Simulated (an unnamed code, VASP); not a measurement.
## WC: VASP beside the unnamed code

Contents of INCAR:

```
SYSTEM = WC
ALGO     = Normal         ! electronic algorithm
DIPOL    = 0.5 0.5 0.500
EDIFF    = 1E-6           ! SCF threshold, eV
ENCUT    = 520            ! plane-wave cutoff, eV
GGA      = PE             ! functional
IDIPOL   = 3            
ISIF     = 2              ! what is computed and relaxed
ISMEAR   = 0              ! smearing method
LASPH    = .True.         ! aspherical terms in the spheres
LCHARG   = .True.         ! write CHGCAR
LDIPOL   = .True.       
LELF     = .True.         ! ELF
LREAL    = .False.        ! projectors in reciprocal space
LVACPOTAV= .True.       
LVHAR    = .True.       
LWAVE    = .False.        ! write WAVECAR
NBANDS   = 46             ! bands
NELM     = 100            ! most SCF steps
PREC     = Accurate       ! precision mode
SIGMA    = 0.1            ! smearing width, eV
```

Contents of KPOINTS:

```
k-points
0
Gamma
  12 12 1
  0 0 0
```

File POSCAR:

```
WC
1.0
    2.8470769657      0.0000000000      0.0000000000
    0.0000000000      2.9217712149      0.0000000000
    0.0000000000      0.0000000000     23.4344269872
C W
4 4
Direct
    0.5000000000      0.0000000000      0.3200419624
    0.5000000000      0.5000000000      0.4280167849
    0.5000000000      0.0000000000      0.5359916075
    0.5000000000      0.5000000000      0.6439664301
    0.0000000000      0.5000000000      0.3560335699
    0.0000000000      0.0000000000      0.4640083925
    0.0000000000      0.5000000000      0.5719832151
    0.0000000000      0.0000000000      0.6799580376
```

Input for the unnamed code:

```yaml
crystal:
  lattice:
    - [2.8470769657, 0.0, 0.0]
    - [0.0, 2.9217712149, 0.0]
    - [0.0, 0.0, 23.4344269872]
  atoms:
    - { symbol: C, position: [0.5, 0.0, 0.3200419624] }
    - { symbol: W, position: [0.0, 0.5, 0.3560335699] }
    - { symbol: C, position: [0.5, 0.5, 0.4280167849] }
    - { symbol: W, position: [0.0, 0.0, 0.4640083925] }
    - { symbol: C, position: [0.5, 0.0, 0.5359916075] }
    - { symbol: W, position: [0.0, 0.5, 0.5719832151] }
    - { symbol: C, position: [0.5, 0.5, 0.6439664301] }
    - { symbol: W, position: [0.0, 0.0, 0.6799580376] }
basis:
  ecutwfc: 420
kpoints:
  mp_grid: { grid: [12, 12, 1] }
hamiltonian:
  xc: pbe
scf:
  occupations: { method: gaussian, width: 0.1 }
output:
  forces: true
  eigenvalues: true
  write_density: true
  write_potential: true
  elf: true
  volumetric_format: npy
efield:
  axis: 3
  dipole_correction: true
  ramp_width: 0.04
```

Alike in both runs: task single point; functional PBE; k mesh 12 × 12 × 1; occupations gaussian, width 0.1 eV; no spin polarisation.

```csv
,VASP,unnamed code
version,VASP 6.6.1,unnamed code
potentials or method,"VASP PAW PBE potentials, release 64 (C, W_sv)","scalar-relativistic, plane waves, PAW"
plane-wave cutoff (eV),520,420
valence electrons in the cell,72,72
```

```tsv
	VASP	unnamed code	unnamed code less VASP
gap on the k mesh at the Fermi level (eV)	none	none	-
rms of the force components (eV/Å)	0.747	0.753	+0.0060
work function, face that differs most (eV)	5.26	5.26	+0.003
```

A gap of «none» marks a metal or a gap that the smearing closes. With one functional, cell and mesh, what is left measures potentials, basis and numerics. The unnamed code's warnings: xc potential rough in thin density.

Spin-orbit coupling is off throughout.

Cost of the runs:

|  | VASP | unnamed code |
| --- | --- | --- |
| wall time | not given | 32 s |
| run on | 1 core | 2 threads |
| processor | Intel Xeon 8259CL | Arm Neoverse V1 |
| launch command | `mpirun -np 1 vasp_std > vasp.out` | `dft run input.yaml --threads 2 --pin off --max-ram 5632MiB --backend cpu --events-out ev --progress --plain --runs-dir out` |

Each run was timed once on a host shared with other jobs, which can slow it. A run may also have computed things that aren't shown. The unnamed code was a development build.
